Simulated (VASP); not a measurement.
A run of VASP 6.6.1 is set up as follows.

Contents of POSCAR:

```
SnO2
1.0
    4.7605737245      0.0000000000      0.0000000000
    0.0000000000      4.7605737245      0.0000000000
    0.0000000000      0.0000000000      3.2000802711
Sn O
2 4
Direct
    0.0000000000      0.0000000000      0.0000000000
    0.5000000000      0.5000000000      0.5000000000
    0.3058781125      0.3058781125      0.0000000000
    0.1941218875      0.8058781125      0.5000000000
    0.8058781125      0.1941218875      0.5000000000
    0.6941218875      0.6941218875      0.0000000000
```

INCAR.step1

```
  ALGO = Normal
  EDIFF = 1E-5
  ENCUT = 660
  GGA = PE
  GGA_COMPAT = False
  ISMEAR = 0
  LASPH = True
  LCHARG = False
  LREAL = False
  LWAVE = True
  NBANDS = 35
  NELM = 120
  PREC = Accurate
  SIGMA = 0.01
```

INCAR.step2

```
  ALGO = Normal
  EDIFF = 1E-6
  ENCUT = 660
  GGA_COMPAT = False
  ISIF = 2
  ISMEAR = 0
  ISTART = 1
  LASPH = True
  LCHARG = True
  LELF = True
  LMIXTAU = True
  LREAL = False
  LVHAR = True
  LWAVE = False
  METAGGA = R2SCAN
  NBANDS = 35
  NELM = 120
  PREC = Accurate
  SIGMA = 0.01
```

File KPOINTS:

```
k-points
0
Gamma
  2 2 4
```

Potentials or basis: VASP PAW PBE potentials, release 64 (Sn_d, O).

Command:

```console
$ cat potpaw_PBE.64/Sn_d/POTCAR potpaw_PBE.64/O/POTCAR > POTCAR
$ cp INCAR.step1 INCAR
$ mpirun -np 1 vasp_std > vasp.out
$ cp INCAR.step2 INCAR
$ mpirun -np 1 vasp_std > vasp.out
```

What does it give for the band gap on the k mesh?

1.79 eV.

What does it give for the pressure?

0.7 GPa.

Stress tensor (GPa, compression positive):
```
0.53 0.00 0.00
0.00 0.53 0.00
0.00 0.00 0.92
```

Caveat: the k points lie up to 0.66 Å⁻¹ apart; the structure was generated, so it needn't be the stable form of SnO2; the PAW data sets were made with another functional, which shifts forces and pressure a little; spin-orbit coupling is left out, which moves the levels of the heavy elements.

Cost: the r2SCAN single point behind this (6 atoms in its input) took 1.7 min (wall time) on one MPI rank of Intel Xeon 8259CL. The host was shared, so the time is rough.
